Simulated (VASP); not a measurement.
# WC (P1) in VASP: single point with PBE+D3(BJ)

Aim: the single point of WC with PBE+D3(BJ).

All numbers are computed with VASP 6.6.1; they aren't measurements. Logs are shortened: lines on timing, memory, paths and dates and some standing lists are left out, and cuts for length are marked.

**1. The cell of the first run**

The typed cell holds 16 atoms: a = 6.065 Å, b = 5.253 Å, c = 5.928 Å, α = 90.00°, β = 90.00°, γ = 90.00°.

**2. Single point, PBE+D3(BJ)**

INCAR reads:

```
  PREC = Accurate
  ENCUT = 520
  EDIFF = 1E-6
  ISMEAR = -1
  SIGMA = 0.17
  LREAL = Auto
  LASPH = True
  NELM = 100
  ALGO = Normal
  ISIF = 2
  LWAVE = False
  LCHARG = False
  GGA = PE
  IVDW = 12
  NBANDS = 86
```

KPOINTS reads:

```
Automatic mesh
0
Gamma
  2 3 2
```

POSCAR reads:

```
WC
1.0
   -3.0325370000     -5.2525090000      0.0000000000
    4.5488060000     -2.6262540000      0.0000000000
    0.0000000000      0.0000000000      5.9284560000
W C
8 8
Direct
    0.7175817769      0.4825867028      0.0057181836
    0.7006334095      0.4668690504      0.4986121176
    0.4499970701     -0.0266591354      0.0088724619
    0.4764615847     -0.0158091190      0.4831106109
    0.2107637338      0.4844015816      0.0160581440
    0.2191770764      0.4908018926      0.5020194128
   -0.0355263575     -0.0219695001      0.0030699393
   -0.0407300361     -0.0190633194      0.5098292034
    0.4747607249      0.6522655537      0.2492217198
    0.4411420509      0.6659285078      0.7389276398
    0.1965245446      0.1734230813      0.2355250676
    0.2076857236      0.1688827005      0.7652920086
   -0.0135104858      0.6578053564      0.2429468988
   -0.0294639811      0.6397171889      0.7636726999
    0.7387278501      0.1378866319      0.2282044431
    0.6988161931      0.1012322710      0.7573472756
```

Potentials or basis: VASP PAW PBE potentials, release 64 (W_sv, C).

Launch:

```bash
$ cat potpaw_PBE.64/W_sv/POTCAR potpaw_PBE.64/C/POTCAR > POTCAR
$ mpirun -np 1 vasp_std > vasp.out
```

OUTCAR:

```text
PREC = Accurate
   ENCUT = 520
   EDIFF = 1E-6
   ISMEAR = -1
   LREAL = Auto
   LASPH = True
   NELM = 100
   ISIF = 2
   GGA = PE
   IVDW = 12
 IVDW          = 12

 ion  position               nearest neighbor table
   1  0.718  0.483  0.006-  15 2.24   9 2.25  14 2.26  13 2.34  16 2.49  10 2.50   2 2.93   5 2.99
                             7 3.00   2 3.01   7 3.04   3 3.05   5 3.07   3 3.13
   2  0.701  0.467  0.499-   9 2.24  10 2.37  15 2.37  14 2.44  16 2.46  13 2.51   4 2.88   6 2.92
                             1 2.93   8 3.00   1 3.01   4 3.04   8 3.12   6 3.15
   3  0.450  0.973  0.009-   9 2.21  16 2.23  10 2.27  11 2.30  12 2.30  15 2.35   4 2.82   7 2.95
                             5 2.95   1 3.05   5 3.05   7 3.12   4 3.12   1 3.13
   4  0.476  0.984  0.483-  16 2.20   9 2.23  10 2.27  15 2.34  11 2.45  12 2.53   3 2.82   2 2.88
                             8 2.93   6 3.03   2 3.04   6 3.09   3 3.12   8 3.14
   5  0.211  0.484  0.016-  11 2.09  13 2.12  12 2.23  14 2.24   9 2.29  10 2.36   6 2.88   3 2.95
                             1 2.99   7 2.99   6 3.05   7 3.05   3 3.05   1 3.07
   6  0.219  0.491  0.502-  10 2.15  13 2.26  14 2.30  11 2.30  12 2.30   9 2.32   5 2.88   2 2.92
                             8 3.02   4 3.03   5 3.05   4 3.09   8 3.11   2 3.15
   7  0.964  0.978  0.003-  15 2.09  13 2.21  11 2.22  16 2.27  12 2.27  14 2.27   8 2.92   3 2.95
                             5 2.99   1 3.00   8 3.00   1 3.04   5 3.05   3 3.12
   8  0.959  0.981  0.510-  16 2.25  15 2.29  13 2.33  14 2.34  12 2.35  11 2.40   7 2.92   4 2.93
                             2 3.00   7 3.00   6 3.02   6 3.11   2 3.12   4 3.14
   9  0.475  0.652  0.249-   3 2.21   4 2.23   2 2.24   1 2.25   5 2.29   6 2.32
  10  0.441  0.666  0.739-   6 2.15   4 2.27   3 2.27   5 2.36   2 2.37   1 2.50
  11  0.197  0.173  0.236-   5 2.09   7 2.22   3 2.30   6 2.30   8 2.40   4 2.45
  12  0.208  0.169  0.765-   5 2.23   7 2.27   3 2.30   6 2.30   8 2.35   4 2.53
  13  0.986  0.658  0.243-   5 2.12   7 2.21   6 2.26   8 2.33   1 2.34   2 2.51
  14  0.971  0.640  0.764-   5 2.24   1 2.26   7 2.27   6 2.30   8 2.34   2 2.44
  15  0.739  0.138  0.228-   7 2.09   1 2.24   8 2.29   4 2.34   3 2.35   2 2.37
  16  0.699  0.101  0.757-   4 2.20   3 2.23   8 2.25   7 2.27   2 2.46   1 2.49

  LATTYP: Found a simple orthorhombic cell.
 ALAT       =     5.2525085529
 B/A-ratio  =     1.1286904039
 C/A-ratio  =     1.1547005905

  Lattice vectors:

 A1 = (   4.5488060000,  -2.6262540000,   0.0000000000)
 A2 = (   0.0000000000,   0.0000000000,   5.9284560000)
 A3 = (  -3.0325370000,  -5.2525090000,   0.0000000000)

Analysis of symmetry for initial positions (statically):
=====================================================================
 Subroutine PRICEL returns:
 Original cell was already a primitive cell.

 Routine SETGRP: Setting up the symmetry group for a
 simple orthorhombic supercell.

 Subroutine GETGRP returns: Found  1 space group operations
 (whereof  1 operations were pure point group operations)
 out of a pool of  8 trial point group operations.

The static configuration has the point symmetry C_1 .

Analysis of symmetry for dynamics (positions and initial velocities):
=====================================================================
 Subroutine PRICEL returns:
 Original cell was already a primitive cell.

 Routine SETGRP: Setting up the symmetry group for a
 simple orthorhombic supercell.

 Subroutine GETGRP returns: Found  1 space group operations
 (whereof  1 operations were pure point group operations)
 out of a pool of  8 trial point group operations.

The dynamic configuration has the point symmetry C_1 .

 Subroutine INISYM returns: Found  1 space group operations
 (whereof  1 operations are pure point group operations),
 and found     1 'primitive' translations

----------------------------------------------------------------------------------------

                                     Primitive cell

  volume of cell :     188.8620

  direct lattice vectors                    reciprocal lattice vectors
    -3.032537000 -5.252509000  0.000000000    -0.082439206 -0.142788914  0.000000000
     4.548806000 -2.626254000  0.000000000     0.164878444 -0.095192599  0.000000000
     0.000000000  0.000000000  5.928456000     0.000000000  0.000000000  0.168677983

  length of vectors
     6.065074728  5.252508553  5.928456000     0.164878430  0.190385221  0.168677983

  position of ions in fractional coordinates (direct lattice)
     0.717581777  0.482586703  0.005718184
     0.700633409  0.466869050  0.498612118
     0.449997070  0.973340865  0.008872462
     0.476461585  0.984190881  0.483110611
     0.210763734  0.484401582  0.016058144
     0.219177076  0.490801893  0.502019413
[... 8 lines left out ...]
     0.738727850  0.137886632  0.228204443
     0.698816193  0.101232271  0.757347276

  ion indices of the primitive-cell ions
   primitive index   ion index
                 1           1
                 2           2
                 3           3
                 4           4
                 5           5
                 6           6
[... 8 lines left out ...]
                15          15
                16          16

----------------------------------------------------------------------------------------

 KPOINTS: Automatic mesh

Automatic generation of k-mesh.
 Grid dimensions read from file:
 generate k-points for:    2    3    2

 Generating k-lattice:

  Cartesian coordinates                     Fractional coordinates (reciprocal lattice)
    -0.041219603 -0.071394457  0.000000000     0.500000000  0.000000000  0.000000000
     0.054959481 -0.031730866  0.000000000     0.000000000  0.333333333  0.000000000
     0.000000000  0.000000000  0.084338991     0.000000000  0.000000000  0.500000000

  Length of vectors
     0.082439215  0.063461740  0.084338991

  Shift w.r.t. Gamma in fractional coordinates (k-lattice)
     0.000000000  0.000000000  0.000000000

 Subroutine IBZKPT returns following result:
 ===========================================

 Found      8 irreducible k-points:

 Following reciprocal coordinates:
            Coordinates               Weight
  0.000000  0.000000  0.000000      1.000000
  0.500000  0.000000  0.000000      1.000000
  0.000000  0.333333  0.000000      2.000000
  0.500000  0.333333  0.000000      2.000000
  0.000000  0.000000  0.500000      1.000000
  0.500000  0.000000  0.500000      1.000000
  0.000000  0.333333  0.500000      2.000000
  0.500000  0.333333  0.500000      2.000000
   k-points           NKPTS =      8   k-points in BZ     NKDIM =      8   number of bands    NBANDS=     86
   number of dos      NEDOS =    301   number of ions     NIONS =     16
   total plane-waves  NPLWV =  92160
   dimension x,y,z NGX =    48 NGY =   40 NGZ =   48
   dimension x,y,z NGXF=    96 NGYF=   80 NGZF=   96
   ions per type =               8   8
   NGX,Y,Z   is equivalent  to a cutoff of  13.16, 12.66, 13.46 a.u.
   NGXF,Y,Z  is equivalent  to a cutoff of  26.31, 25.32, 26.92 a.u.
 SYSTEM =  unknown system
   PREC   = accura    normal or accurate (medium, high low for compatibility)
   ISTART =      0    job   : 0-new  1-cont  2-samecut
   ICHARG =      2    charge: 1-file 2-atom 10-const
   ISPIN  =      1    spin polarized calculation?
   LNONCOLLINEAR =      F non collinear calculations
   LSORBIT =      F    spin-orbit coupling
   LASPH  =      T    aspherical Exc in radial PAW
   ENCUT  =  520.0 eV  38.22 Ry    6.18 a.u.  11.28  9.77 11.02*2*pi/ulx,y,z
   NELM   =    100;   NELMIN=  2; NELMDL= -5     # of ELM steps
   EDIFF  = 0.1E-05   stopping-criterion for ELM
   LREAL  =      T    real-space projection
   EDIFFG = 0.1E-04   stopping-criterion for IOM
   NSW    =      0    number of steps for IOM
[... 5 lines left out ...]
   TEBEG  =    0.0;   TEEND  =   0.0 temperature during run
   PSTRESS=    0.0 pullay stress
   NELECT =     144.0000    total number of electrons
   NUPDOWN=      -1.0000    fix difference up-down
   EMIN   =  10.00;   EMAX   =-10.00  energy-range for DOS
   EFERMI =   0.00;   METHOD = LEGACY
   ISMEAR =    -1;   SIGMA  =   0.17  broadening in eV -4-tet -1-fermi 0-gaus
   EFERMI_NEDOS =   21; number of points for ismear=-14 and -15
   IALGO  =     38    algorithm
   IMIX   =      4    mixing-type and parameters
     AMIX     =   0.40;   BMIX     =  1.00
     AMIX_MAG =   1.60;   BMIX_MAG =  1.00
  volume/ion in A,a.u.               =      11.80        79.66
  Fermi-wavevector in a.u.,A,eV,Ry     =   1.495596  2.826266 30.433592  2.236806
  Thomas-Fermi vector in A             =   2.607720
   LORBIT       =      0    0 simple, 1 ext, 2 COOP (PROOUT), +10 PAW based schemes
   GGA     = PE    functional components
   LHFCALC =     F    Hartree Fock is set to
   AEXX    =    0.0000 exact exchange contribution
   IVDW    =    12    specifies the selected vdW correction
   LEPSILON=     F    determine dielectric tensor
   LRPA    =     F    only Hartree local field effects (RPA)
 non-spin polarized calculation
  energy-cutoff  :      520.00
  volume of cell :      188.86
 maximum number of plane-waves:      5096
 NGX is ok and might be reduce to    48

 number of electron     143.9999998 magnetization

 Free energy of the ion-electron system (eV)
  ---------------------------------------------------
  ext. energy  EPLUGINS =         0.00000000
  ---------------------------------------------------
  free energy    TOTEN  =      -175.14822433 eV

  energy without entropy =     -174.78614000  energy(sigma->0) =     -174.96718217

 E-fermi :   9.6148     XC(G=0): -13.0822

 val. band max:        9.5817317112   @ k =   0.5000   0.0000   0.0000
 cond. band min:       9.6419698834   @ k =   0.0000   0.0000   0.0000
 fundamental gap:      0.0602381722
 Fermi energy:         9.6147588233

 k-point     1 :       0.0000    0.0000    0.0000
  band No.  band energies     occupation
      1     -65.0294      2.00000
      2     -64.9847      2.00000
      3     -64.9507      2.00000
      4     -64.9201      2.00000
      5     -64.8771      2.00000
      6     -64.7882      2.00000
[... 685 lines left out ...]
     83      12.5047      0.00000
     84      12.7609      0.00000
 [bands above 84 left out]

------------------------ aborting loop because EDIFF is reached ----------------------------------------

 Edisp (eV)   -6.47163

 E8    (eV) :    -2.9647

  FORCE on cell =-STRESS in cart. coord.  units (eV):
  Direction    XX          YY          ZZ          XY          YZ          ZX
  --------------------------------------------------------------------------------------
  -------------------------------------------------------------------------------------
  Total     -37.11805   -37.88430   -47.43658     0.66677     0.33132     0.64090
  in kB    -314.88443  -321.38481  -402.41985     5.65641     2.81068     5.43698
  external pressure =     -346.23 kB  Pullay stress =        0.00 kB

 VOLUME and BASIS-vectors are now :
 -----------------------------------------------------------------------------
  energy-cutoff  :      520.00
  volume of cell :      188.86
      direct lattice vectors                 reciprocal lattice vectors
    -3.032537000 -5.252509000  0.000000000    -0.082439206 -0.142788914  0.000000000
     4.548806000 -2.626254000  0.000000000     0.164878444 -0.095192599  0.000000000
     0.000000000  0.000000000  5.928456000     0.000000000  0.000000000  0.168677983

 POSITION                                       TOTAL-FORCE (eV/Angst)
 -----------------------------------------------------------------------------------
      0.01910     -5.03650      0.03390        -0.198513      0.561778     -0.631014
     -0.00100     -4.90620      2.95600         0.134904     -1.832995      0.644692
      3.06291     -4.91985      0.05260         0.055524     -1.795984     -1.667306
      3.03201     -5.08735      2.86410         0.312115      1.407529      2.135208
      1.56430     -2.37920      0.09520        -0.027262     -0.817561     -2.495518
      1.56790     -2.44020      2.97620         0.048107      1.281146      0.685574
[... 8 lines left out ...]
     -1.61300     -4.24230      1.35290         1.750333      1.311378      1.791086
     -1.65870     -3.93640      4.48990         1.510720     -1.692617     -0.549739
 -----------------------------------------------------------------------------------
    total drift:                                0.000030     -0.013326     -0.002388

  FREE ENERGIE OF THE ION-ELECTRON SYSTEM (eV)
  ---------------------------------------------------
  free  energy   TOTEN  =      -181.6198502577 eV

  energy  without entropy=     -181.2577659242  energy(sigma->0) =     -181.43880809
```

It took 2.9 min on 1 thread of AMD EPYC 9R45 (Zen 5), shared host; peak memory 0.3 GiB.

Results:

* Free energy: -181.6199 eV
* Pressure: -34.6 GPa
* Largest force: 2.827 eV/Å
* Band gap on the k mesh: zero (bands 72 and 73 overlap by 0.16 eV)
* Dispersion energy per atom: -0.404 eV

Forces in eV/Å, atoms in the order of the input:
```
W   -0.199  0.562 -0.631
W    0.135 -1.833  0.645
W    0.056 -1.796 -1.667
W    0.312  1.408  2.135
W   -0.027 -0.818 -2.496
W    0.048  1.281  0.686
W   -0.082 -0.132 -0.771
W   -0.414 -0.491 -0.561
C   -0.195  0.381  0.090
C   -1.432 -0.777  0.480
C   -2.030 -0.244  1.631
C   -0.823  0.709 -0.960
C    0.692  1.455  1.081
C    0.698  0.677 -0.903
C    1.750  1.311  1.791
C    1.511 -1.693 -0.550
```

Stress tensor (GPa, compression positive):
```
-31.49   0.57   0.54
  0.57 -32.14   0.28
  0.54   0.28 -40.24
```

Levels at points of the mesh, in eV from the Fermi level:
```
           k point  band 70  band 71  band 72  band 73  band 74  band 75
(0.00, 0.00, 0.00)    -0.54    -0.40    -0.25     0.03     0.75     0.86
(0.50, 0.00, 0.00)    -0.85    -0.03     0.19     0.41     0.45     0.66
(0.00, 0.00, 0.50)    -1.01    -0.11     0.04     0.14     0.52     0.54
(0.50, 0.00, 0.50)    -1.02    -0.89    -0.83     0.08     0.28     0.57
```

Caveat: the k points lie up to 0.53 Å⁻¹ apart; the atoms stand as in a frame of molecular dynamics; spin-orbit coupling is left out, which moves the levels of the heavy elements; forces of over 1 eV/Å act on the atoms, so gaps and moduli don't describe the material at rest.

The gap in the log of VASP goes by the Fermi energy; the results here count the filled bands.